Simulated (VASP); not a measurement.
# Tm3F (P4/mmm) in VASP: notebook, part 3 of 3

VASP 6.6.1. Earlier steps stand in the parts before.

## 6. Single point, PBE

This run uses another cell than the first one, of 25.41 Å³/atom.

INCAR reads:

```
PREC     = Accurate       # precision mode
ENCUT    = 600            # plane-wave cutoff, eV
EDIFF    = 1E-6           # SCF threshold, eV
ISMEAR   = 0              # smearing method
SIGMA    = 0.1            # smearing width, eV
LREAL    = False          # projectors in reciprocal space
LASPH    = True           # aspherical terms in the spheres
NELM     = 200            # most SCF steps
ALGO     = Normal         # electronic algorithm
ISIF     = 2              # what is computed and relaxed
LWAVE    = False          # write WAVECAR
LCHARG   = True           # write CHGCAR
GGA      = PE             # functional
LELF     = True           # ELF
LVHAR    = True         
NBANDS   = 25             # bands
GGA_COMPAT= False        
LMAXMIX  = 6              # l up to which the mixer works
```

KPOINTS reads:

```
Automatic mesh
0
Gamma
  8 8 14
```

POSCAR reads:

```
Tm3F
1.0
    5.4802413619      0.0000000000      0.0000000000
    0.0000000000      5.4802413619      0.0000000000
    0.0000000000      0.0000000000      3.3847272571
Tm F
3 1
Direct
    0.5000000000      0.5000000000      0.0000000000
    0.5000000000      0.0000000000      0.5000000000
    0.0000000000      0.5000000000      0.5000000000
    0.0000000000      0.0000000000      0.0000000000
```

Potentials or basis: VASP PAW PBE potentials, release 64 (Tm_3, F), 4f in core.

The run is started by

```bash
> cat potpaw_PBE.64/Tm_3/POTCAR potpaw_PBE.64/F/POTCAR > POTCAR
> mpirun -np 1 vasp_std > vasp.out
```

OUTCAR:

```text
PREC = Accurate
   ENCUT = 600
   EDIFF = 1E-6
   ISMEAR = 0
   LREAL = False
   LASPH = True
   NELM = 200
   ISIF = 2
   GGA = PE

 ion  position               nearest neighbor table
   1  0.500  0.500  0.000-   2 3.22   3 3.22   2 3.22   3 3.22   2 3.22   2 3.22   3 3.22   3 3.22

   2  0.500  0.000  0.500-   1 3.22   1 3.22   1 3.22   1 3.22
   3  0.000  0.500  0.500-   1 3.22   1 3.22   1 3.22   1 3.22
   4  0.000  0.000  0.000-

  LATTYP: Found a simple tetragonal cell.
 ALAT       =     5.4802413619
 C/A-ratio  =     0.6176237566

  Lattice vectors:

 A1 = (   5.4802413619,   0.0000000000,   0.0000000000)
 A2 = (   0.0000000000,   5.4802413619,   0.0000000000)
 A3 = (   0.0000000000,   0.0000000000,   3.3847272571)

Analysis of symmetry for initial positions (statically):
=====================================================================
 Subroutine PRICEL returns:
 Original cell was already a primitive cell.

 Routine SETGRP: Setting up the symmetry group for a
 simple tetragonal supercell.

 Subroutine GETGRP returns: Found 16 space group operations
 (whereof 16 operations were pure point group operations)
 out of a pool of 16 trial point group operations.

The static configuration has the point symmetry D_4h.

Analysis of symmetry for dynamics (positions and initial velocities):
=====================================================================
 Subroutine PRICEL returns:
 Original cell was already a primitive cell.

 Routine SETGRP: Setting up the symmetry group for a
 simple tetragonal supercell.

 Subroutine GETGRP returns: Found 16 space group operations
 (whereof 16 operations were pure point group operations)
 out of a pool of 16 trial point group operations.

The dynamic configuration has the point symmetry D_4h.

 Subroutine INISYM returns: Found 16 space group operations
 (whereof 16 operations are pure point group operations),
 and found     1 'primitive' translations

----------------------------------------------------------------------------------------

                                     Primitive cell

  volume of cell :     101.6537

  direct lattice vectors                    reciprocal lattice vectors
     5.480241362  0.000000000  0.000000000     0.182473715  0.000000000  0.000000000
     0.000000000  5.480241362  0.000000000     0.000000000  0.182473715  0.000000000
     0.000000000  0.000000000  3.384727257     0.000000000  0.000000000  0.295444780

  length of vectors
     5.480241362  5.480241362  3.384727257     0.182473715  0.182473715  0.295444780

  position of ions in fractional coordinates (direct lattice)
     0.500000000  0.500000000  0.000000000
     0.500000000  0.000000000  0.500000000
     0.000000000  0.500000000  0.500000000
     0.000000000  0.000000000  0.000000000

  ion indices of the primitive-cell ions
   primitive index   ion index
                 1           1
                 2           2
                 3           3
                 4           4

----------------------------------------------------------------------------------------

 KPOINTS: Automatic mesh

Automatic generation of k-mesh.
 Grid dimensions read from file:
 generate k-points for:    8    8   14

 Generating k-lattice:

  Cartesian coordinates                     Fractional coordinates (reciprocal lattice)
     0.022809214  0.000000000  0.000000000     0.125000000  0.000000000  0.000000000
     0.000000000  0.022809214  0.000000000     0.000000000  0.125000000  0.000000000
     0.000000000  0.000000000  0.021103199     0.000000000  0.000000000  0.071428571

  Length of vectors
     0.022809214  0.022809214  0.021103199

  Shift w.r.t. Gamma in fractional coordinates (k-lattice)
     0.000000000  0.000000000  0.000000000

 Subroutine IBZKPT returns following result:
 ===========================================

 Found    120 irreducible k-points:

 Following reciprocal coordinates:
            Coordinates               Weight
  0.000000  0.000000  0.000000      1.000000
  0.125000  0.000000  0.000000      4.000000
  0.250000  0.000000  0.000000      4.000000
  0.375000  0.000000  0.000000      4.000000
  0.500000  0.000000  0.000000      2.000000
  0.125000  0.125000  0.000000      4.000000
[... 16 lines left out ...]
  0.375000  0.125000  0.071429     16.000000
  0.500000  0.125000  0.071429      8.000000
 [... further k-points ...]
   k-points           NKPTS =    120   k-points in BZ     NKDIM =    120   number of bands    NBANDS=     25
   number of dos      NEDOS =    301   number of ions     NIONS =      4
   total plane-waves  NPLWV =  64512
   dimension x,y,z NGX =    48 NGY =   48 NGZ =   28
   dimension x,y,z NGXF=    96 NGYF=   96 NGZF=   56
   ions per type =               3   1
   NGX,Y,Z   is equivalent  to a cutoff of  14.56, 14.56, 13.75 a.u.
   NGXF,Y,Z  is equivalent  to a cutoff of  29.12, 29.12, 27.51 a.u.
 SYSTEM =  unknown system
   PREC   = accura    normal or accurate (medium, high low for compatibility)
   ISTART =      0    job   : 0-new  1-cont  2-samecut
   ICHARG =      2    charge: 1-file 2-atom 10-const
   ISPIN  =      1    spin polarized calculation?
   LNONCOLLINEAR =      F non collinear calculations
   LSORBIT =      F    spin-orbit coupling
   LASPH  =      T    aspherical Exc in radial PAW
   ENCUT  =  600.0 eV  44.10 Ry    6.64 a.u.  10.95 10.95  6.76*2*pi/ulx,y,z
   NELM   =    200;   NELMIN=  2; NELMDL= -5     # of ELM steps
   EDIFF  = 0.1E-05   stopping-criterion for ELM
   LREAL  =      F    real-space projection
   EDIFFG = 0.1E-04   stopping-criterion for IOM
   NSW    =      0    number of steps for IOM
   IBRION =     -1    ionic relax: 0-MD 1-quasi-New 2-CG
   NFREE  =      0    steps in history (QN), initial steepest desc. (CG)
   ISIF   =      2    stress and relaxation
   ISYM   =      2    0-nonsym 1-usesym 2-fastsym
   POTIM  = 0.5000    time-step for ionic-motion
   TEBEG  =    0.0;   TEEND  =   0.0 temperature during run
   PSTRESS=    0.0 pullay stress
   NELECT =      34.0000    total number of electrons
   NUPDOWN=      -1.0000    fix difference up-down
   EMIN   =  10.00;   EMAX   =-10.00  energy-range for DOS
   EFERMI =   0.00;   METHOD = LEGACY
   ISMEAR =     0;   SIGMA  =   0.10  broadening in eV -4-tet -1-fermi 0-gaus
   EFERMI_NEDOS =   21; number of points for ismear=-14 and -15
   IALGO  =     38    algorithm
   IMIX   =      4    mixing-type and parameters
     AMIX     =   0.40;   BMIX     =  1.00
     AMIX_MAG =   1.60;   BMIX_MAG =  1.00
  volume/ion in A,a.u.               =      25.41       171.50
  Fermi-wavevector in a.u.,A,eV,Ry     =   1.136388  2.147463 17.570272  1.291379
  Thomas-Fermi vector in A             =   2.273093
   LORBIT       =      0    0 simple, 1 ext, 2 COOP (PROOUT), +10 PAW based schemes
   GGA     = PE    functional components
   LHFCALC =     F    Hartree Fock is set to
   AEXX    =    0.0000 exact exchange contribution
   IVDW    =     0    specifies the selected vdW correction
   LEPSILON=     F    determine dielectric tensor
   LRPA    =     F    only Hartree local field effects (RPA)
 non-spin polarized calculation
 Gauss-broadening in eV      SIGMA  =   0.10
  energy-cutoff  :      600.00
  volume of cell :      101.65
 maximum number of plane-waves:      3422
 NGX is ok and might be reduce to    48
   NGX = 21   NGY = 21   NGZ = 13

 number of electron      33.9999994 magnetization

 Free energy of the ion-electron system (eV)
  ---------------------------------------------------
  ext. energy  EPLUGINS =         0.00000000
  ---------------------------------------------------
  free energy    TOTEN  =       -16.95238556 eV

  energy without entropy =      -16.93101429  energy(sigma->0) =      -16.94169993

 E-fermi :   2.8060     XC(G=0):  -9.6768

 val. band max:        2.8057848553   @ k =   0.3750   0.1250   0.5000
 cond. band min:       2.8125346018   @ k =   0.3750   0.1250   0.4286
 fundamental gap:      0.0067497464
 Fermi energy:         2.8059831725

 k-point     1 :       0.0000    0.0000    0.0000
  band No.  band energies     occupation
      1     -23.2876      2.00000
      2     -23.2876      2.00000
      3     -23.1511      2.00000
      4     -23.1511      2.00000
      5     -22.9716      2.00000
      6     -22.9321      2.00000
[... 661 lines left out ...]
     24       5.9488      0.00000
     25       6.2831      0.00000

 [... further k-points ...]

------------------------ aborting loop because EDIFF is reached ----------------------------------------

  FORCE on cell =-STRESS in cart. coord.  units (eV):
  Direction    XX          YY          ZZ          XY          YZ          ZX
  --------------------------------------------------------------------------------------
  -------------------------------------------------------------------------------------
  Total        0.2479945      0.2479945      0.3658563      0.0000000      0.0000000      0.0000000
  in kB        3.9086747      3.9086747      5.7663106      0.0000000      0.0000000      0.0000000
  external PRESSURE =       4.5278867 kB  Pullay stress =       0.0000000 kB

 VOLUME and BASIS-vectors are now :
 -----------------------------------------------------------------------------
  energy-cutoff  :      600.00
  volume of cell :      101.65
      direct lattice vectors                 reciprocal lattice vectors
     5.480241362  0.000000000  0.000000000     0.182473715  0.000000000  0.000000000
     0.000000000  5.480241362  0.000000000     0.000000000  0.182473715  0.000000000
     0.000000000  0.000000000  3.384727257     0.000000000  0.000000000  0.295444780

 POSITION                                       TOTAL-FORCE (eV/Angst)
 -----------------------------------------------------------------------------------
      2.74012      2.74012      0.00000         0.000000      0.000000      0.000000
      2.74012      0.00000      1.69236         0.000000      0.000000      0.000000
      0.00000      2.74012      1.69236         0.000000      0.000000      0.000000
      0.00000      0.00000      0.00000         0.000000      0.000000      0.000000
 -----------------------------------------------------------------------------------
    total drift:                                0.000000      0.000000     -0.000000

  FREE ENERGIE OF THE ION-ELECTRON SYSTEM (eV)
  ---------------------------------------------------
  free  energy   TOTEN  =       -16.9523855626 eV

  energy  without entropy=      -16.9310142924  energy(sigma->0) =      -16.94169993
```

It took 2.7 min on 1 thread of Intel Xeon 6975P-C (Granite Rapids), shared host; peak memory 0.46 GiB.

Results:

```yaml
Free_energy: -16.9524 eV
Pressure: 0.5 GPa
Band_gap_on_the_k_mesh: zero (bands 17 and 18 overlap by 0.95 eV)
```

Stress tensor (GPa, compression positive):
```
0.39 0.00 0.00
0.00 0.39 0.00
0.00 0.00 0.58
```

Caveat: spin-orbit coupling is left out, which moves the levels of the heavy elements; the 4f electrons are frozen in the core, so they carry no moment and show no levels; the run has no spin polarisation.

## 7. The runs side by side

| task | cell | k mesh | smearing | gap on the mesh (eV) | pressure (GPa) |
| --- | --- | --- | --- | --- | --- |
| single point | a = 5.467, b = 5.467, c = 3.453 Å, 4 atoms, atomic positions A | 4 × 4 × 4 | gaussian 0.1 eV | none | 0.5 |
| single point | a = 5.478, b = 5.478, c = 3.393 Å, 4 atoms, atomic positions A | 4 × 4 × 6 | gaussian 0.1 eV | none | 0.4 |
| relaxation of cell and atoms | relaxed from a = 5.467, b = 5.467, c = 3.453 Å, 4 atoms, atomic positions A | 4 × 4 × 6 | gaussian 0.1 eV | none | 0.1 |
| single point | a = 3.385, b = 5.480, c = 10.960 Å, 8 atoms, atomic positions B | 6 × 4 × 2 | gaussian 0.2 eV | none | 0.5 |
| single point | a = 5.480, b = 5.480, c = 3.385 Å, 4 atoms, atomic positions A | 8 × 8 × 14 | gaussian 0.1 eV | none | 0.5 |

Alike in all rows: level PBE; potentials or basis VASP PAW PBE potentials, release 64 (Tm_3, F), 4f in core; no spin polarisation; cutoff (eV) 600.

Caveats: some runs use coarse meshes; spin-orbit coupling is left out, which moves the levels of the heavy elements; the 4f electrons are frozen in the core, so they carry no moment and show no levels; the run has no spin polarisation.

Absolute energies hang on the potentials; compare differences alone.
